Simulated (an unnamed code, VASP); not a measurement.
**One calculation of GaP, two programs**

The input INCAR:

```
  PREC = Accurate
  ENCUT = 500
  EDIFF = 1E-6
  ISMEAR = 0
  SIGMA = 0.02
  LREAL = False
  LASPH = True
  NELM = 120
  ALGO = Normal
  ISIF = 2
  LWAVE = False
  LCHARG = True
  GGA = CA
  LELF = True
  LVHAR = True
  NBANDS = 16
  GGA_COMPAT = False
```

File KPOINTS:

```
Automatic mesh
0
Gamma
  8 8 8
```

File POSCAR:

```
GaP
1.0
    0.0000000000      2.6122829161      2.6122829161
    2.6122829161      0.0000000000      2.6122829161
    2.6122829161      2.6122829161      0.0000000000
Ga P
1 1
Direct
    0.0000000000      0.0000000000      0.0000000000
    0.7500000000      0.7500000000      0.7500000000
```

Input for the unnamed code:

```yaml
crystal:
  lattice:
    - [0.0, 2.6122829161, 2.6122829161]
    - [2.6122829161, 0.0, 2.6122829161]
    - [2.6122829161, 2.6122829161, 0.0]
  atoms:
    - { symbol: Ga, position: [0.0, 0.0, 0.0] }
    - { symbol: P, position: [0.75, 0.75, 0.75] }
basis:
  ecutwfc: 420
kpoints:
  mp_grid: { grid: [8, 8, 8] }
hamiltonian:
  xc: lda
  pseudopotentials: { kind: paw, paw: { folder: soft_1 } }
scf:
  occupations: { method: gaussian, width: 0.02 }
output:
  forces: true
  stress: true
  eigenvalues: true
```

Alike in both runs: task single point; functional LDA; k mesh 8 × 8 × 8; occupations gaussian, width 0.02 eV; no spin polarisation.

|  | VASP | unnamed code |
| --- | --- | --- |
| version | VASP 6.6.1 | unnamed code |
| potentials or method | VASP PAW LDA potentials, release 64 (Ga_d, P), cutoff 500 eV | scalar-relativistic, plane waves, PAW |
| valence electrons in the cell | 18 | 18 |

```tsv
	VASP	unnamed code	unnamed code less VASP
gap on the k mesh at the Fermi level (eV)	1.22	1.22	+0.001
least direct gap on the mesh (eV)	2.71	2.68	-0.031
pressure (GPa)	10.6	10.5	-0.08
```

LDA's correlation is that of Perdew and Zunger in VASP and of Perdew and Wang (1992) in the unnamed code.

Time and hardware:

- unnamed code: 0.51 s of wall time on 4 threads of an Intel Xeon Platinum 8488C (Sapphire Rapids), started by `dft run input.yaml --threads 4 --pin off --max-ram 10240MiB --backend cpu --events-out ev --progress --plain --runs-dir out`.

Each run was timed once on a host shared with other jobs, which can slow it. A time includes anything else that the run computed. The unnamed code was a development build. These times show the scale of the cost.
